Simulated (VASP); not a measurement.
A run of VASP 6.6.1 is set up as follows.

INCAR

```
SYSTEM = YN
ALGO     = Normal         ! electronic algorithm
EDIFF    = 1E-6           ! SCF threshold, eV
ENCUT    = 600            ! plane-wave cutoff, eV
GGA      = PS             ! functional
GGA_COMPAT= .FALSE.      
ISIF     = 2              ! what is computed and relaxed
ISMEAR   = 0              ! smearing method
LASPH    = .TRUE.         ! aspherical terms in the spheres
LCHARG   = .FALSE.        ! write CHGCAR
LREAL    = .FALSE.        ! projectors in reciprocal space
LWAVE    = .FALSE.        ! write WAVECAR
NBANDS   = 15             ! bands
NELM     = 120            ! most SCF steps
PREC     = Accurate       ! precision mode
SIGMA    = 0.01           ! smearing width, eV
```

The input KPOINTS:

```
k-points
0
G
  6 6 6
  0 0 0
```

POSCAR

```
YN
1.0
    0.0000000000      2.6479930000      2.6479930000
    2.6479930000      0.0000000000      2.6479930000
    2.6479930000      2.6479930000      0.0000000000
Y N
1 1
Direct
    0.0000000000      0.0000000000      0.0000000000
    0.2500000000      0.2500000000      0.2500000000
```

Potentials or basis: VASP PAW PBE potentials, release 64 (Y_sv, N).

The run is started by

```console
$ cat potpaw_PBE.64/Y_sv/POTCAR potpaw_PBE.64/N/POTCAR > POTCAR
$ mpirun -np 1 vasp_std > vasp.out
```

**Question.** What does it give for the band gap on the k mesh?

**Answer.** 1.93 eV, indirect (least direct gap 2.15 eV).

**Question.** What does it give for the pressure?

**Answer.** -4.6 GPa.

Caveat: the PAW data sets were made with another functional, which shifts forces and pressure a little. As with any semilocal functional, this PBEsol gap is likely too small.

Time and hardware: the PBEsol single point behind this (2 atoms in its input) took 15 s on one MPI rank of Intel Xeon Platinum 8488C (Sapphire Rapids). The host was shared, so the time is rough.
